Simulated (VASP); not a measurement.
# TiSi64 (a cell with a defect) in VASP: single point with PBEsol

Aim: the single point of TiSi64 (a cell with a defect) with PBEsol.

Program: VASP 6.6.1. These are calculated values, not measurements. Logs are shortened: lines on timing, memory, paths and dates and some standing lists are left out, and cuts for length are marked.

### 1 The cell of the first run

The cell holds a defect, 65 atoms: a = 10.866 Å, b = 10.866 Å, c = 10.866 Å, α = 90.00°, β = 90.00°, γ = 90.00°.

### 2 Single point, PBEsol

Contents of INCAR:

```
ALGO = Normal
EDIFF = 1E-6
ENCUT = 400
GGA = PS
GGA_COMPAT = F
ISIF = 2
ISMEAR = -1
LASPH = T
LCHARG = F
LREAL = Auto
LWAVE = F
NBANDS = 172
NELM = 120
PREC = Accurate
SIGMA = 0.05
```

Contents of KPOINTS:

```
k-points
0
Gamma
  1 1 1
```

Contents of POSCAR:

```
TiSi64
1.0
   10.8655790000      0.0000000000      0.0000000000
    0.0000000000     10.8655790000      0.0000000000
    0.0000000000      0.0000000000     10.8655790000
Si Ti
64 1
Direct
    0.9996600000      0.9983700000      0.9981200000
    0.9971100000      0.0006300000      0.5002000000
    0.9967300000      0.4994400000      0.9977100000
    0.9983900000      0.4974000000      0.4985600000
    0.4990100000      0.0027600000      0.9989700000
    0.5005100000      0.9955100000      0.4996600000
    0.5012500000      0.4991500000      0.9996600000
    0.5096900000      0.5125700000      0.4979800000
    0.1265800000      0.1235400000      0.1217900000
    0.1181500000      0.1186000000      0.6341200000
    0.1167000000      0.6303100000      0.1210700000
    0.1290300000      0.6236400000      0.6185800000
    0.6213200000      0.1273300000      0.1282700000
    0.6274700000      0.1215000000      0.6228700000
    0.6287600000      0.6245900000      0.1218200000
    0.6283100000      0.6311400000      0.6295000000
    0.2497100000      0.2534400000      0.0001300000
    0.2431100000      0.2291300000      0.5041600000
    0.2499900000      0.7470000000      0.9988800000
    0.2505900000      0.7565500000      0.4981800000
    0.7485800000      0.2482400000      0.0021600000
    0.7495300000      0.2507400000      0.5001300000
    0.7521300000      0.7512000000      0.9984900000
    0.7517300000      0.7492900000      0.4987600000
    0.3758300000      0.3781100000      0.1265100000
    0.3741300000      0.3591400000      0.6377300000
    0.3748100000      0.8764700000      0.1196900000
    0.3744800000      0.8764900000      0.6281200000
    0.8745200000      0.3746000000      0.1242400000
    0.8739100000      0.3753900000      0.6257900000
    0.8733300000      0.8781000000      0.1256800000
    0.8767000000      0.8729200000      0.6241500000
    0.2502900000      0.9986600000      0.2463100000
    0.2499500000      0.9985200000      0.7549200000
    0.2508100000      0.5157600000      0.2367400000
    0.2490300000      0.4970200000      0.7477800000
    0.7481400000      0.0022500000      0.2504700000
    0.7514800000      0.9970800000      0.7489100000
    0.7509600000      0.4998000000      0.2486700000
    0.7504300000      0.5005400000      0.7503300000
    0.3741800000      0.1185500000      0.3762900000
    0.3747700000      0.1279100000      0.8757900000
    0.3817200000      0.6457900000      0.3705200000
    0.3750500000      0.6216200000      0.8743600000
    0.8730900000      0.1259000000      0.3758800000
    0.8726500000      0.1239600000      0.8761300000
    0.8752300000      0.6244000000      0.3744800000
    0.8762400000      0.6268700000      0.8725300000
    0.9966000000      0.2441100000      0.2452500000
    0.9959700000      0.2506000000      0.7527900000
    0.9972600000      0.7537000000      0.2518100000
    0.0034500000      0.7477800000      0.7463900000
    0.4957000000      0.2515500000      0.2559100000
    0.5080300000      0.2447700000      0.7537200000
    0.5065500000      0.7564400000      0.2406400000
    0.4981200000      0.7516400000      0.7527800000
    0.1155700000      0.3624700000      0.3766400000
    0.1236800000      0.3760300000      0.8747600000
    0.1243300000      0.8797200000      0.3748900000
    0.1258100000      0.8722500000      0.8757000000
    0.6265400000      0.3776900000      0.3758500000
    0.6282200000      0.3756900000      0.8768200000
    0.6277100000      0.8745100000      0.3744100000
    0.6251500000      0.8767500000      0.8764400000
    0.3126900000      0.4373500000      0.4372600000
```

Potentials or basis: VASP PAW PBE potentials, release 64 (Si, Ti_sv).

Command:

```bash
> cat potpaw_PBE.64/Si/POTCAR potpaw_PBE.64/Ti_sv/POTCAR > POTCAR
> mpirun -np 1 vasp_gam > vasp.out
```

OUTCAR:

```text
EDIFF = 1E-6
   ENCUT = 400
   GGA = PS
   ISIF = 2
   ISMEAR = -1
   LASPH = T
   LREAL = Auto
   NELM = 120
   PREC = Accurate

 ion  position               nearest neighbor table
   1  1.000  0.998  0.998-  31 2.35  46 2.35  60 2.35   9 2.36
   2  0.997  0.001  0.500-  32 2.33  10 2.34  59 2.34  45 2.34
   3  0.997  0.499  0.998-  48 2.34  58 2.34  29 2.34  11 2.35
   4  0.998  0.497  0.499-  30 2.34  47 2.35  57 2.35  12 2.37
   5  0.499  0.003  0.999-  27 2.33  42 2.34  64 2.35  13 2.36
   6  0.501  0.996  0.500-  41 2.34  63 2.34  28 2.34  14 2.36
   7  0.501  0.499  1.000-  62 2.34  25 2.34  44 2.35  15 2.35
   8  0.510  0.513  0.498-  16 2.32  61 2.35  65 2.38  43 2.44  26 2.69
   9  0.127  0.124  0.122-  33 2.34  49 2.35  17 2.35   1 2.36
  10  0.118  0.119  0.634-  18 2.30  34 2.34  50 2.34   2 2.34
  11  0.117  0.630  0.121-  35 2.29  19 2.34  51 2.35   3 2.35
  12  0.129  0.624  0.619-  20 2.35  36 2.36   4 2.37  52 2.37
  13  0.621  0.127  0.128-  37 2.35  21 2.35   5 2.36  53 2.37
  14  0.627  0.121  0.623-  54 2.35  22 2.35  38 2.35   6 2.36
  15  0.629  0.625  0.122-  55 2.34  23 2.34  39 2.35   7 2.35
  16  0.628  0.631  0.630-   8 2.32  24 2.34  40 2.34  56 2.35
  17  0.250  0.253  0.000-  58 2.35   9 2.35  42 2.35  25 2.37
[... 32 lines left out ...]
  50  0.996  0.251  0.753-  10 2.34  46 2.34  30 2.35  58 2.35
  51  0.997  0.754  0.252-  11 2.35  47 2.35  31 2.35  59 2.36
  52  0.003  0.748  0.746-  32 2.35  48 2.35  60 2.36  12 2.37
  53  0.496  0.252  0.256-  41 2.35  25 2.36  61 2.37  13 2.37
  54  0.508  0.245  0.754-  26 2.29  42 2.34  14 2.35  62 2.35
  55  0.507  0.756  0.241-  43 2.30  27 2.34  15 2.34  63 2.34
  56  0.498  0.752  0.753-  28 2.34  16 2.35  44 2.35  64 2.36
  57  0.116  0.362  0.377-  49 2.32   4 2.35  65 2.38  18 2.44  35 2.69
  58  0.124  0.376  0.875-   3 2.34  36 2.34  17 2.35  50 2.35
  59  0.124  0.880  0.375-  20 2.34   2 2.34  33 2.34  51 2.36
  60  0.126  0.872  0.876-  34 2.33  19 2.34   1 2.35  52 2.36
  61  0.627  0.378  0.376-  39 2.34  22 2.35   8 2.35  53 2.37
  62  0.628  0.376  0.877-  21 2.34   7 2.34  40 2.34  54 2.35
  63  0.628  0.875  0.374-  37 2.34   6 2.34  55 2.34  24 2.34
  64  0.625  0.877  0.876-  38 2.35  23 2.35   5 2.35  56 2.36
  65  0.313  0.437  0.437-  57 2.38   8 2.38  26 2.43  35 2.43  43 2.49  18 2.49

  LATTYP: Found a simple cubic cell.
 ALAT       =    10.8655790000

  Lattice vectors:

 A1 = (  10.8655790000,   0.0000000000,   0.0000000000)
 A2 = (   0.0000000000,  10.8655790000,   0.0000000000)
 A3 = (   0.0000000000,   0.0000000000,  10.8655790000)

Analysis of symmetry for initial positions (statically):
=====================================================================
 Subroutine PRICEL returns:
 Original cell was already a primitive cell.

 Routine SETGRP: Setting up the symmetry group for a
 simple cubic supercell.

 Subroutine GETGRP returns: Found  1 space group operations
 (whereof  1 operations were pure point group operations)
 out of a pool of 48 trial point group operations.

The static configuration has the point symmetry C_1 .

Analysis of symmetry for dynamics (positions and initial velocities):
=====================================================================
 Subroutine PRICEL returns:
 Original cell was already a primitive cell.

 Routine SETGRP: Setting up the symmetry group for a
 simple cubic supercell.

 Subroutine GETGRP returns: Found  1 space group operations
 (whereof  1 operations were pure point group operations)
 out of a pool of 48 trial point group operations.

The dynamic configuration has the point symmetry C_1 .

 Subroutine INISYM returns: Found  1 space group operations
 (whereof  1 operations are pure point group operations),
 and found     1 'primitive' translations

----------------------------------------------------------------------------------------

                                     Primitive cell

  volume of cell :    1282.7990

[... 144 lines left out ...]

 KPOINTS: k-points

Automatic generation of k-mesh.
 Grid dimensions read from file:
 generate k-points for:    1    1    1

 Generating k-lattice:

  Cartesian coordinates                     Fractional coordinates (reciprocal lattice)
     0.092033752  0.000000000  0.000000000     1.000000000  0.000000000  0.000000000
     0.000000000  0.092033752  0.000000000     0.000000000  1.000000000  0.000000000
     0.000000000  0.000000000  0.092033752     0.000000000  0.000000000  1.000000000

  Length of vectors
     0.092033752  0.092033752  0.092033752

  Shift w.r.t. Gamma in fractional coordinates (k-lattice)
     0.000000000  0.000000000  0.000000000

 Subroutine IBZKPT returns following result:
 ===========================================

 Found      1 irreducible k-points:

 Following reciprocal coordinates:
            Coordinates               Weight
  0.000000  0.000000  0.000000      1.000000
   k-points           NKPTS =      1   k-points in BZ     NKDIM =      1   number of bands    NBANDS=    172
   number of dos      NEDOS =    301   number of ions     NIONS =     65
   total plane-waves  NPLWV = 373248
   dimension x,y,z NGX =    72 NGY =   72 NGZ =   72
   dimension x,y,z NGXF=   144 NGYF=  144 NGZF=  144
   ions per type =              64   1
   NGX,Y,Z   is equivalent  to a cutoff of  11.02, 11.02, 11.02 a.u.
   NGXF,Y,Z  is equivalent  to a cutoff of  22.03, 22.03, 22.03 a.u.
 SYSTEM =  unknown system
   PREC   = accura    normal or accurate (medium, high low for compatibility)
   ISTART =      0    job   : 0-new  1-cont  2-samecut
   ICHARG =      2    charge: 1-file 2-atom 10-const
   ISPIN  =      1    spin polarized calculation?
   LNONCOLLINEAR =      F non collinear calculations
   LSORBIT =      F    spin-orbit coupling
   LASPH  =      T    aspherical Exc in radial PAW
   ENCUT  =  400.0 eV  29.40 Ry    5.42 a.u.  17.72 17.72 17.72*2*pi/ulx,y,z
   NELM   =    120;   NELMIN=  2; NELMDL= -5     # of ELM steps
   EDIFF  = 0.1E-05   stopping-criterion for ELM
   LREAL  =      T    real-space projection
   EDIFFG = 0.1E-04   stopping-criterion for IOM
   NSW    =      0    number of steps for IOM
   IBRION =     -1    ionic relax: 0-MD 1-quasi-New 2-CG
   NFREE  =      0    steps in history (QN), initial steepest desc. (CG)
   ISIF   =      2    stress and relaxation
   ISYM   =      2    0-nonsym 1-usesym 2-fastsym
   POTIM  = 0.5000    time-step for ionic-motion
   TEBEG  =    0.0;   TEEND  =   0.0 temperature during run
   PSTRESS=    0.0 pullay stress
   NELECT =     268.0000    total number of electrons
   NUPDOWN=      -1.0000    fix difference up-down
   EMIN   =  10.00;   EMAX   =-10.00  energy-range for DOS
   EFERMI =   0.00;   METHOD = LEGACY
   ISMEAR =    -1;   SIGMA  =   0.05  broadening in eV -4-tet -1-fermi 0-gaus
   EFERMI_NEDOS =   21; number of points for ismear=-14 and -15
   IALGO  =     38    algorithm
   IMIX   =      4    mixing-type and parameters
     AMIX     =   0.40;   BMIX     =  1.00
     AMIX_MAG =   1.60;   BMIX_MAG =  1.00
  volume/ion in A,a.u.               =      19.74       133.18
  Fermi-wavevector in a.u.,A,eV,Ry     =   0.971405  1.835689 12.838827  0.943627
  Thomas-Fermi vector in A             =   2.101619
   LORBIT       =      0    0 simple, 1 ext, 2 COOP (PROOUT), +10 PAW based schemes
   GGA     = PS    functional components
   LHFCALC =     F    Hartree Fock is set to
   AEXX    =    0.0000 exact exchange contribution
   IVDW    =     0    specifies the selected vdW correction
   LEPSILON=     F    determine dielectric tensor
   LRPA    =     F    only Hartree local field effects (RPA)
 non-spin polarized calculation
  energy-cutoff  :      400.00
  volume of cell :     1282.80
 maximum number of plane-waves:     11564
 NGX is ok and might be reduce to    70

 number of electron     267.9999966 magnetization

 Free energy of the ion-electron system (eV)
  ---------------------------------------------------
  ext. energy  EPLUGINS =         0.00000000
  ---------------------------------------------------
  free energy    TOTEN  =      -366.72224258 eV

  energy without entropy =     -366.46672344  energy(sigma->0) =     -366.59448301

 E-fermi :   6.3083     XC(G=0):  -9.6169

 val. band max:        6.1459967132   @ k =   0.0000   0.0000   0.0000
 cond. band min:       6.3227004944   @ k =   0.0000   0.0000   0.0000
 fundamental gap:      0.1767037812
 Fermi energy:         6.3082662808

 k-point     1 :       0.0000    0.0000    0.0000
  band No.  band energies     occupation
      1     -50.3317      2.00000
      2     -27.0463      2.00000
      3     -26.7331      2.00000
      4     -26.6799      2.00000
      5      -6.0651      2.00000
      6      -5.0052      2.00000
[... 138 lines left out ...]
    145       6.9664      0.00000
    146       6.9843      0.00000
 [bands above 146 left out]

------------------------ aborting loop because EDIFF is reached ----------------------------------------

  FORCE on cell =-STRESS in cart. coord.  units (eV):
  Direction    XX          YY          ZZ          XY          YZ          ZX
  --------------------------------------------------------------------------------------
  -------------------------------------------------------------------------------------
  Total       14.9940435     13.7870971     13.4022354      1.4465539     -5.1801804      1.3957168
  in kB       18.7271086     17.2196689     16.7389882      1.8067022     -6.4698893      1.7432082
  external PRESSURE =      17.5619219 kB  Pullay stress =       0.0000000 kB

 VOLUME and BASIS-vectors are now :
 -----------------------------------------------------------------------------
  energy-cutoff  :      400.00
  volume of cell :     1282.80
      direct lattice vectors                 reciprocal lattice vectors
    10.865579000  0.000000000  0.000000000     0.092033752  0.000000000  0.000000000
     0.000000000 10.865579000  0.000000000     0.000000000  0.092033752  0.000000000
     0.000000000  0.000000000 10.865579000     0.000000000  0.000000000  0.092033752

 POSITION                                       TOTAL-FORCE (eV/Angst)
 -----------------------------------------------------------------------------------
     10.86188     10.84787     10.84515         0.067407      0.060293      0.047096
     10.83418      0.00685      5.43496         0.051722      0.073557      0.006948
     10.83005      5.42670     10.84070         0.083627      0.108927      0.038892
     10.84809      5.40454      5.41714         0.178092      0.069020      0.124306
      5.42203      0.02999     10.85439         0.102143      0.161514      0.034136
      5.43833     10.81679      5.42910         0.111567      0.139107      0.155959
[... 57 lines left out ...]
      6.79262      9.52640      9.52303        -0.066354     -0.059971     -0.048546
      3.39756      4.75206      4.75108         0.014164     -0.002888     -0.021372
 -----------------------------------------------------------------------------------
    total drift:                               -0.003842     -0.002500     -0.005257

  FREE ENERGIE OF THE ION-ELECTRON SYSTEM (eV)
  ---------------------------------------------------
  free  energy   TOTEN  =      -366.7222425834 eV

  energy  without entropy=     -366.4667234447  energy(sigma->0) =     -366.59448301
```

It took 7.8 min on 1 thread of Intel Xeon 8481C, shared host; peak memory 0.74 GiB.

Results:

```yaml
Free_energy: -366.7222 eV
Pressure: 1.8 GPa
Largest_force: 0.613 eV/Å
```

Forces in eV/Å, atoms in the order of the input:
```
Si   0.067  0.060  0.047
Si   0.052  0.074  0.007
Si   0.084  0.109  0.039
Si   0.178  0.069  0.124
Si   0.102  0.162  0.034
Si   0.112  0.139  0.156
Si   0.050  0.069  0.027
Si   0.427  0.186  0.383
Si  -0.056 -0.029 -0.049
Si  -0.035  0.044 -0.055
Si  -0.037 -0.121  0.075
Si  -0.067 -0.097 -0.020
Si  -0.091 -0.084 -0.030
Si  -0.057 -0.097 -0.057
Si  -0.094 -0.098 -0.025
Si  -0.238 -0.235 -0.020
Si   0.021  0.025  0.081
Si  -0.034  0.047  0.302
Si   0.038  0.060  0.002
Si  -0.050 -0.051  0.194
Si   0.011  0.023  0.054
Si  -0.010  0.088  0.141
Si   0.017  0.064  0.014
Si  -0.018  0.049  0.095
Si  -0.051 -0.074  0.015
Si   0.030  0.001 -0.152
Si  -0.071 -0.208  0.057
Si   0.009 -0.064 -0.034
Si  -0.043 -0.104 -0.017
Si  -0.005 -0.086 -0.030
Si  -0.006 -0.079 -0.020
Si  -0.073 -0.139 -0.029
Si  -0.010  0.064  0.037
Si   0.075  0.206 -0.058
Si  -0.031  0.005  0.171
Si   0.053  0.071 -0.014
Si   0.072  0.138  0.030
Si   0.004  0.078  0.019
Si   0.003  0.085  0.030
Si   0.044  0.106  0.018
Si   0.050  0.053 -0.190
Si  -0.037 -0.056 -0.004
Si   0.030 -0.057 -0.298
Si  -0.022 -0.025 -0.082
Si   0.020 -0.052 -0.094
Si  -0.017 -0.066 -0.014
Si   0.009 -0.089 -0.141
Si  -0.012 -0.022 -0.056
Si   0.236  0.230  0.016
Si   0.094  0.098  0.026
Si   0.057  0.099  0.056
Si   0.091  0.085  0.027
Si   0.064  0.097  0.024
Si   0.041  0.117 -0.074
Si   0.039 -0.038  0.050
Si   0.058  0.032  0.051
Si  -0.445 -0.174 -0.385
Si  -0.052 -0.070 -0.024
Si  -0.113 -0.140 -0.156
Si  -0.101 -0.161 -0.034
Si  -0.177 -0.070 -0.123
Si  -0.083 -0.112 -0.037
Si  -0.050 -0.073 -0.009
Si  -0.066 -0.060 -0.049
Ti   0.014 -0.003 -0.021
```

Levels at points of the mesh, in eV from the Fermi level:
```tsv
k point	band 129	band 130	band 131	band 132	band 133	band 134	band 135	band 136	band 137	band 138
(0.00, 0.00, 0.00)	-1.38	-0.68	-0.58	-0.45	-0.16	0.01	0.05	0.08	0.10	0.17
```

Caveat: the k points lie up to 0.58 Å⁻¹ apart; the PAW data sets were made with another functional, which shifts forces and pressure a little.
